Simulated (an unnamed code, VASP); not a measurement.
# YSbI6: VASP beside the unnamed code

```
CELL_PARAMETERS angstrom
3.70820 -3.82105 0.00000
3.70820 3.82105 0.00000
0.00000 0.00000 10.28098
ATOMIC_POSITIONS crystal
Y 0.50000 0.50000 0.00000
Sb 0.00000 0.00000 0.00000
I 0.50000 0.50000 0.50000
I 0.00000 0.00000 0.50000
I 0.00000 0.50000 0.18873
I 0.50000 0.00000 0.81127
I 0.00000 0.50000 0.81127
I 0.50000 0.00000 0.18873
```

Alike in both runs: functional PBE; k mesh 4 × 4 × 2; occupations gaussian, width 0.1 eV; no spin polarisation.

The unnamed code relaxed the structure, and its values are those at the end. VASP's run is a single point on that final structure, the one shown.

|  | VASP | unnamed code |
| --- | --- | --- |
| version | VASP 6.6.1 | unnamed code |
| potentials or method | VASP PAW PBE potentials, release 64 (Y_sv, Sb, I) | scalar-relativistic, plane waves, PAW |
| plane-wave cutoff (eV) | 520 | 420 |
| valence electrons in the cell | 58 | 128 |

|  | VASP | unnamed code | unnamed code less VASP |
| --- | --- | --- | --- |
| gap on the k mesh at the Fermi level (eV) | none | none | - |
| pressure (GPa) | 0.0 | 0.0 | +0.02 |
| rms of the force components (eV/Å) | 0.002 | 0.004 | +0.0015 |

A gap of «none» marks a metal or a gap that the smearing closes. With one functional, cell and mesh, what is left measures potentials, basis and numerics. VASP's potentials hold 58 valence electrons a cell and the unnamed code's 128, so a difference there can come from the potentials and not from the codes.

Neither program's run includes spin-orbit coupling.

Run times:

|  | VASP | unnamed code |
| --- | --- | --- |
| wall time | not given | 6.8 min |
| run on | 1 core | 1 thread |
| processor | AMD EPYC 9R45 (Zen 5) | Intel Xeon at 2.5 GHz (Skylake/Cascade Lake) |
| launch command | `mpirun -np 1 vasp_std > vasp.out` | `dft run input.yaml --threads 1 --pin off --max-ram 2560MiB --backend cpu --events-out ev --progress --plain --runs-dir out` |

Each run was timed once on a shared host, so it is rough. The unnamed code's time covers its whole relaxation, of 8 steps. The unnamed code was a development build.
